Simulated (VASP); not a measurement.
Input of a VASP 6.6.1 run:

INCAR

```
SYSTEM = Al16O23
  PREC = Accurate
  ENCUT = 520
  EDIFF = 1E-6
  ISMEAR = 0
  SIGMA = 0.01
  LREAL = Auto
  LASPH = .True.
  NELM = 120
  ALGO = Normal
  ISIF = 2
  LWAVE = .False.
  LCHARG = .True.
  GGA = PE
  LELF = .True.
  LVHAR = .True.
  NBANDS = 118
  GGA_COMPAT = .False.
```

File KPOINTS:

```
Automatic mesh
0
Gamma
  1 1 1
  0.25 0.25 0.25
```

POSCAR

```
Al16O23
1.0
    2.4039417600      1.3879164200      4.3742070900
   -4.8078835200      2.7758328500      8.7484141900
    0.0000000000     -5.5516656900      8.7484141900
Al O
16 23
Direct
    0.6529205813      0.3240825071      0.3240075783
    0.8424194073      0.4268622848      0.4369067679
    0.1488908579      0.0743507686      0.0737848869
    0.3567050871      0.1773414093      0.1738595285
    0.6450093407      0.3300338666      0.8136278824
    0.8525606338      0.4243399744      0.9263508800
    0.1504788609      0.0742147727      0.5735576618
    0.3535127575      0.1758581201      0.6765771815
    0.6497116868      0.8240244184      0.3240747174
    0.8534635204      0.9269881922      0.4256533478
    0.1470477277      0.5720116311      0.0772639333
    0.3537632998      0.6758048107      0.1762230432
    0.6483371071      0.8238049492      0.8248403820
    0.8536929540      0.9259322284      0.9265414805
    0.1456088450      0.5751773581      0.5733932415
    0.3496535258      0.6776288240      0.6777604722
    0.4460628693      0.0277243252      0.3749103955
    0.9475968057      0.1246018163      0.2777726780
    0.0571232917      0.3741901632      0.2230608188
    0.7531365147      0.2227173145      0.0264477962
    0.2538706256      0.2770410560      0.4727142331
    0.5574107056      0.4717923450      0.1255625689
    0.4455305755      0.0276301264      0.8753699654
    0.9471814441      0.1246156058      0.7775411056
    0.0614989267      0.3760232382      0.7201839541
    0.7513836208      0.2213730568      0.5293660540
    0.2519568718      0.2784281572      0.9707711399
    0.4438056704      0.5279251349      0.3762140238
    0.9431866776      0.6245772088      0.2801065431
    0.0584415330      0.8745305332      0.2228821120
    0.7518518018      0.7214668651      0.0282878832
    0.2538475638      0.7752867456      0.4738713055
    0.5584577794      0.9717300223      0.1251575761
    0.4452191477      0.5292173873      0.8744212488
    0.9497094097      0.6232362637      0.7774544311
    0.0565754345      0.8754762916      0.7222245207
    0.7492173332      0.7213157989      0.5287643785
    0.2507577812      0.7775236840      0.9730917034
    0.5590123437      0.9704409501      0.6255223449
```

Potentials or basis: VASP PAW PBE potentials, release 64 (Al, O).

Launch:

```bash
$ cat potpaw_PBE.64/Al/POTCAR potpaw_PBE.64/O/POTCAR > POTCAR
$ mpirun -np 1 vasp_std > vasp.out
```

(1) What does it give for the band gap on the k mesh?

(2) What does it give for the pressure?

(3) Predict the largest force.

## Answers

(1) 4.40 eV.

(2) -0.6 GPa.

(3) 0.012 eV/Å.

Caveat: the k points lie up to 1.22 Å⁻¹ apart.

Time and hardware: the PBE single point behind this (39 atoms in its input) took 3.4 min of wall time on one MPI rank of Intel Xeon 8481C. The host was shared, so the time is rough.
